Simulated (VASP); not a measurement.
Crystal: Sr.

```
Sr
1.0
     2.41500    2.41500    2.41500
    -2.41500    2.41500    2.41500
    -2.41500   -2.41500    2.41500
Sr
1
Direct
  0.00000 0.00000 0.00000
```

This isn't the form of Sr at room conditions, which is fcc.

| Property | Result |
| --- | --- |
| Program | VASP 6.6.1 |
| Task | relaxation of cell and atoms |
| Functional | PBEsol |
| Potentials or basis | VASP PAW PBE potentials, release 64 (Sr_sv) |
| Cutoff | 500 eV |
| k mesh | 8 × 8 × 8 |
| Occupations | fermi-dirac, width 0.1 eV |
| Spin | no spin polarisation |

At the start: pressure -1.0 GPa; volume 56.34 Å³/atom.

Question: How do energy, volume and symmetry change on relaxing?

Answer: Over 3 steps the energy falls by 15.6 meV/atom and the volume is 51.64 Å³/atom (-8.3 %); space group Im-3m (No. 229, to 0.1 Å) before and after.

Step by step:
```csv
step,energy change (eV),largest force (eV/Å),pressure (GPa),volume (Å³)
1,0.0000,0.0000,-0.95,56.34
2,-0.0122,0.0000,-0.48,53.65
3,-0.0156,0.0000,-0.05,51.64
```

Final structure:
```yaml
crystal:
  lattice:
    - [2.34586, 2.34586, 2.34586]
    - [-2.34586, 2.34586, 2.34586]
    - [-2.34586, -2.34586, 2.34586]
  atoms:
    - { symbol: Sr, position: [0.00000, 0.00000, 0.00000] }
```

Caveat: the PAW data sets were made with another functional, which shifts forces and pressure a little.

Cost: the PBEsol cell relaxation behind this took 40 s (wall time) on one MPI rank of Intel Xeon 8481C. The command was `mpirun -np 1 vasp_std > vasp.out`. The host was shared with other jobs, which can slow a run.
